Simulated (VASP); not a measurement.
# SiO2 (P4_2/mnm) in VASP: dielectric tensor with r2SCAN

Aim: the dielectric tensor of SiO2 with r2SCAN.

Everything below comes from runs of VASP 6.6.1. Logs are shortened: lines on timing, memory, paths and dates and some standing lists are left out, and cuts for length are marked.

### Step 1. The cell of the first run

Symmetry: P4_2/mnm, No. 136, tetragonal system. The conventional cell has a = 4.060 Å, b = 4.060 Å, c = 2.589 Å, α = 90.00°, β = 90.00°, γ = 90.00°. Si (site symmetry mmm) has 6 O at 1.72 to 1.74 Å within 2.3 Å. O (site symmetry m2m) has 3 Si at 1.72 to 1.74 Å and 1 O at 2.26 Å within 2.3 Å.

### Step 2. Dielectric tensor, r2SCAN (strain -3.0%)

Contents of INCAR:

```
SYSTEM = SiO2
PREC     = Accurate       ! precision mode
ENCUT    = 520            ! plane-wave cutoff, eV
EDIFF    = 1E-8           ! SCF threshold, eV
ISMEAR   = 0              ! smearing method
SIGMA    = 0.01           ! smearing width, eV
LREAL    = .False.        ! projectors in reciprocal space
LASPH    = .True.         ! aspherical terms in the spheres
NELM     = 80             ! most SCF steps
ALGO     = Normal         ! electronic algorithm
ISIF     = 2              ! what is computed and relaxed
LWAVE    = .False.        ! write WAVECAR
LCHARG   = .False.        ! write CHGCAR
METAGGA  = R2SCAN         ! meta-GGA
LMIXTAU  = .True.       
LCALCEPS = .True.
```

Contents of KPOINTS:

```
regular mesh
0
Gamma
  6 6 8
  0 0 0
```

Contents of POSCAR:

```
SiO2
1.0
    4.0596331347      0.0000000000      0.0000000000
    0.0000000000      4.0596331347      0.0000000000
    0.0000000000      0.0000000000      2.5887746942
Si O
2 4
Direct
    0.0000000000      0.0000000000      0.0000000000
    0.5000000000      0.5000000000      0.5000000000
    0.3032819262      0.3032819262      0.0000000000
    0.1967180738      0.8032819262      0.5000000000
    0.8032819262      0.1967180738      0.5000000000
    0.6967180738      0.6967180738      0.0000000000
```

Potentials or basis: VASP PAW PBE potentials, release 64 (Si, O).

On the command line:

```sh
$ cat potpaw_PBE.64/Si/POTCAR potpaw_PBE.64/O/POTCAR > POTCAR
$ mpirun -np 1 vasp_std > vasp.out
```

OUTCAR:

```text
SYSTEM = SiO2
   PREC = Accurate
   ENCUT = 520
   EDIFF = 1E-8
   ISMEAR = 0
   LREAL = .False.
   LASPH = .True.
   NELM = 80
   ISIF = 2
   METAGGA = R2SCAN

 ion  position               nearest neighbor table
   1  0.000  0.000  0.000-   4 1.72   5 1.72   4 1.72   5 1.72   3 1.74   6 1.74
   2  0.500  0.500  0.500-   3 1.72   6 1.72   3 1.72   6 1.72   5 1.74   4 1.74
   3  0.303  0.303  0.000-   2 1.72   2 1.72   1 1.74
   4  0.197  0.803  0.500-   1 1.72   1 1.72   2 1.74
   5  0.803  0.197  0.500-   1 1.72   1 1.72   2 1.74
   6  0.697  0.697  0.000-   2 1.72   2 1.72   1 1.74

  LATTYP: Found a simple tetragonal cell.
 ALAT       =     4.0596331347
 C/A-ratio  =     0.6376868570

  Lattice vectors:

 A1 = (   4.0596331347,   0.0000000000,   0.0000000000)
 A2 = (   0.0000000000,   4.0596331347,   0.0000000000)
 A3 = (   0.0000000000,   0.0000000000,   2.5887746942)

Analysis of symmetry for initial positions (statically):
=====================================================================
 Subroutine PRICEL returns:
 Original cell was already a primitive cell.

 Routine SETGRP: Setting up the symmetry group for a
 simple tetragonal supercell.

 Subroutine GETGRP returns: Found 16 space group operations
 (whereof  8 operations were pure point group operations)
 out of a pool of 16 trial point group operations.

The static configuration has the point symmetry D_2h.
 The point group associated with its full space group is D_4h.

Analysis of symmetry for dynamics (positions and initial velocities):
=====================================================================
 Subroutine PRICEL returns:
 Original cell was already a primitive cell.

 Routine SETGRP: Setting up the symmetry group for a
 simple tetragonal supercell.

 Subroutine GETGRP returns: Found 16 space group operations
 (whereof  8 operations were pure point group operations)
 out of a pool of 16 trial point group operations.

The dynamic configuration has the point symmetry D_2h.
 The point group associated with its full space group is D_4h.

 Subroutine INISYM returns: Found 16 space group operations
 (whereof  8 operations are pure point group operations),
 and found     1 'primitive' translations

----------------------------------------------------------------------------------------

                                     Primitive cell

  volume of cell :      42.6646

  direct lattice vectors                    reciprocal lattice vectors
     4.059633135  0.000000000  0.000000000     0.246327677  0.000000000  0.000000000
     0.000000000  4.059633135  0.000000000     0.000000000  0.246327677  0.000000000
     0.000000000  0.000000000  2.588774694     0.000000000  0.000000000  0.386283133

  length of vectors
     4.059633135  4.059633135  2.588774694     0.246327677  0.246327677  0.386283133

  position of ions in fractional coordinates (direct lattice)
     0.000000000  0.000000000  0.000000000
     0.500000000  0.500000000  0.500000000
     0.303281926  0.303281926  0.000000000
     0.196718074  0.803281926  0.500000000
     0.803281926  0.196718074  0.500000000
     0.696718074  0.696718074  0.000000000

  ion indices of the primitive-cell ions
   primitive index   ion index
                 1           1
                 2           2
                 3           3
                 4           4
                 5           5
                 6           6

----------------------------------------------------------------------------------------

 KPOINTS: regular mesh

Automatic generation of k-mesh.
 Grid dimensions read from file:
 generate k-points for:    6    6    8

 Generating k-lattice:

[... 57 lines left out ...]
   LSORBIT =      F    spin-orbit coupling
   LASPH  =      T    aspherical Exc in radial PAW
   ENCUT  =  520.0 eV  38.22 Ry    6.18 a.u.   7.55  7.55  4.81*2*pi/ulx,y,z
   NELM   =     80;   NELMIN=  2; NELMDL= -5     # of ELM steps
   EDIFF  = 0.1E-07   stopping-criterion for ELM
   LREAL  =      F    real-space projection
   EDIFFG = 0.1E-06   stopping-criterion for IOM
   NSW    =      0    number of steps for IOM
   IBRION =     -1    ionic relax: 0-MD 1-quasi-New 2-CG
   NFREE  =      0    steps in history (QN), initial steepest desc. (CG)
   ISIF   =      2    stress and relaxation
   ISYM   =      2    0-nonsym 1-usesym 2-fastsym
   POTIM  = 0.5000    time-step for ionic-motion
   TEBEG  =    0.0;   TEEND  =   0.0 temperature during run
   PSTRESS=    0.0 pullay stress
   NELECT =      32.0000    total number of electrons
   NUPDOWN=      -1.0000    fix difference up-down
   EMIN   =  10.00;   EMAX   =-10.00  energy-range for DOS
   EFERMI =   0.00;   METHOD = LEGACY
   ISMEAR =     0;   SIGMA  =   0.01  broadening in eV -4-tet -1-fermi 0-gaus
   EFERMI_NEDOS =   21; number of points for ismear=-14 and -15
   IALGO  =     38    algorithm
   IMIX   =      4    mixing-type and parameters
     AMIX     =   0.40;   BMIX     =  1.00
     AMIX_MAG =   1.60;   BMIX_MAG =  1.00
  volume/ion in A,a.u.               =       7.11        47.99
  Fermi-wavevector in a.u.,A,eV,Ry     =   1.487427  2.810829 30.102045  2.212438
  Thomas-Fermi vector in A             =   2.600589
   LORBIT       =      0    0 simple, 1 ext, 2 COOP (PROOUT), +10 PAW based schemes
   METAGGA = R2SCAN    functional components
   LHFCALC =     F    Hartree Fock is set to
   AEXX    =    0.0000 exact exchange contribution
   IVDW    =     0    specifies the selected vdW correction
   LEPSILON=     F    determine dielectric tensor
   LRPA    =     F    only Hartree local field effects (RPA)
   LRPA       =     F
 non-spin polarized calculation
 Gauss-broadening in eV      SIGMA  =   0.01
  energy-cutoff  :      520.00
  volume of cell :       42.66
 maximum number of plane-waves:      1170
   NGX = 15   NGY = 15   NGZ =  9

 Total electronic dipole moment: p[elc]=(     0.00494    -0.00000    -0.00000 ) |e| Angst

 Total electronic dipole moment: p[elc]=(     0.00000     0.00494     0.00000 ) |e| Angst

 number of electron      32.0000002 magnetization

 Free energy of the ion-electron system (eV)
  ---------------------------------------------------
  ext. energy  EPLUGINS =         0.00000000
  ---------------------------------------------------
  free energy    TOTEN  =       -58.34713691 eV

  energy without entropy =      -58.34713691  energy(sigma->0) =      -58.34713691

 E-fermi :   9.2010     XC(G=0): -13.3739

 val. band max:        9.1409324230   @ k =   0.0000   0.0000   0.0000
 cond. band min:   10000.0000000000   @ k =   0.0000   0.0000   0.0000
 fundamental gap:   9990.8590675770
 Fermi energy:         9.2010403827

 k-point     1 :       0.0000    0.0000    0.0000
  band No.  band energies     occupation
      1     -15.4138      2.00000
      2     -11.4009      2.00000
      3     -11.4009      2.00000
      4     -10.9201      2.00000
      5      -2.6935      2.00000
      6       1.9230      2.00000
[... 541 lines left out ...]
     19   10000.0000      0.00000
     20   10000.0000      0.00000

 [... further k-points ...]

------------------------ aborting loop because EDIFF is reached ----------------------------------------

            Ionic dipole moment: p[ion]=(    -8.11927    -8.11927   -20.71020 ) |e| Angst

 Total electronic dipole moment: p[elc]=(     0.00000    -0.00000     0.00527 ) |e| Angst

 MACROSCOPIC STATIC DIELECTRIC TENSOR (including local field effects)
 ------------------------------------------------------
           3.094686     0.000000     0.000000
           0.000000     3.094686     0.000000
           0.000000     0.000000     3.235147
 ------------------------------------------------------

 PIEZOELECTRIC TENSOR (including local field effects) (e Angst)
          XX          YY          ZZ          XY          YZ          ZX
  --------------------------------------------------------------------------------
  x     0.00000     0.00000     0.00000     0.00000     0.00000     0.00000
  y     0.00000     0.00000     0.00000     0.00000     0.00000     0.00000
  z     0.00000     0.00000     0.00000     0.00000     0.00000     0.00000

 PIEZOELECTRIC TENSOR (including local field effects) (C/m^2)
          XX          YY          ZZ          XY          YZ          ZX
  --------------------------------------------------------------------------------
  x     0.00000     0.00000     0.00000     0.00000     0.00000     0.00000
  y     0.00000     0.00000     0.00000     0.00000     0.00000     0.00000
  z     0.00000     0.00000     0.00000     0.00000     0.00000     0.00000

 BORN EFFECTIVE CHARGES (including local field effects) (in |e|, cummulative output)
 ---------------------------------------------------------------------------------
 ion    1
    1     3.76377     0.30083     0.00000
    2     0.30083     3.76377     0.00000
    3     0.00000     0.00000     3.95187
 ion    2
    1     3.76377    -0.30083     0.00000
    2    -0.30083     3.76377     0.00000
    3     0.00000     0.00000     3.95187
 ion    3
    1    -1.88188    -0.51451     0.00000
    2    -0.51451    -1.88188     0.00000
    3     0.00000     0.00000    -1.97593
 ion    4
    1    -1.88188     0.51451     0.00000
    2     0.51451    -1.88188     0.00000
    3     0.00000     0.00000    -1.97593
 ion    5
    1    -1.88188     0.51451     0.00000
    2     0.51451    -1.88188     0.00000
    3     0.00000     0.00000    -1.97593
 ion    6
    1    -1.88188    -0.51451     0.00000
    2    -0.51451    -1.88188     0.00000
    3     0.00000     0.00000    -1.97593

  FORCE on cell =-STRESS in cart. coord.  units (eV):
  Direction    XX          YY          ZZ          XY          YZ          ZX
  --------------------------------------------------------------------------------------
  -------------------------------------------------------------------------------------
  Total        8.7339626      8.7339626     11.2915662      0.0000000      0.0000000      0.0000000
  in kB      327.9850738    327.9850738    424.0303426      0.0000000      0.0000000      0.0000000
  external PRESSURE =     360.0001634 kB  Pullay stress =       0.0000000 kB

 VOLUME and BASIS-vectors are now :
 -----------------------------------------------------------------------------
  energy-cutoff  :      520.00
  volume of cell :       42.66
      direct lattice vectors                 reciprocal lattice vectors
     4.059633135  0.000000000  0.000000000     0.246327677  0.000000000  0.000000000
     0.000000000  4.059633135  0.000000000     0.000000000  0.246327677  0.000000000
     0.000000000  0.000000000  2.588774694     0.000000000  0.000000000  0.386283133

 POSITION                                       TOTAL-FORCE (eV/Angst)
 -----------------------------------------------------------------------------------
      0.00000      0.00000      0.00000         0.000000      0.000000      0.000000
      2.02982      2.02982      1.29439         0.000000      0.000000      0.000000
      1.23121      1.23121      0.00000        -0.021256     -0.021256      0.000000
      0.79860      3.26103      1.29439         0.021256     -0.021256      0.000000
      3.26103      0.79860      1.29439        -0.021256      0.021256     -0.000000
      2.82842      2.82842      0.00000         0.021256      0.021256     -0.000000
 -----------------------------------------------------------------------------------
    total drift:                               -0.000000     -0.000000     -0.000000

  FREE ENERGIE OF THE ION-ELECTRON SYSTEM (eV)
  ---------------------------------------------------
  free  energy   TOTEN  =       -58.3471369064 eV

  energy  without entropy=      -58.3471369064  energy(sigma->0) =      -58.34713691
```

Wall time 48 min (1 thread of Oxide Virtual Turin-like, shared host); peak memory 0.34 GiB.

What came out:

```
Band gap on the k mesh                  : 8.03 eV
Electronic dielectric tensor (diagonal) : 3.09, 3.09, 3.24
Born charges (mean of the diagonal)     : Si +3.83; O -1.91 e
```

Electronic dielectric tensor:
```
3.09 0.00 0.00
0.00 3.09 0.00
0.00 0.00 3.24
```

Born effective charge tensors (e):
atom 1, Si
```
3.76 0.30 0.00
0.30 3.76 0.00
0.00 0.00 3.95
```
atom 2, Si
```
 3.76 -0.30  0.00
-0.30  3.76  0.00
 0.00  0.00  3.95
```
atom 3, O
```
-1.88 -0.51  0.00
-0.51 -1.88  0.00
 0.00  0.00 -1.98
```
atom 4, O
```
-1.88  0.51  0.00
 0.51 -1.88  0.00
 0.00  0.00 -1.98
```
atom 5, O
```
-1.88  0.51  0.00
 0.51 -1.88  0.00
 0.00  0.00 -1.98
```
atom 6, O
```
-1.88 -0.51  0.00
-0.51 -1.88  0.00
 0.00  0.00 -1.98
```

Dipole moments of the cell (e·Å, modulo the quantum): ionic -8.119, -8.119, -20.710; electronic 0.000, 0.000, 0.005

Caveat: the cell differs from its parent crystal (strain -3.0%); the structure was generated, so it needn't be the stable form of SiO2; the PAW data sets were made with another functional, which shifts forces and pressure a little.

The gap in the log of VASP goes by the Fermi energy; the results here count the filled bands.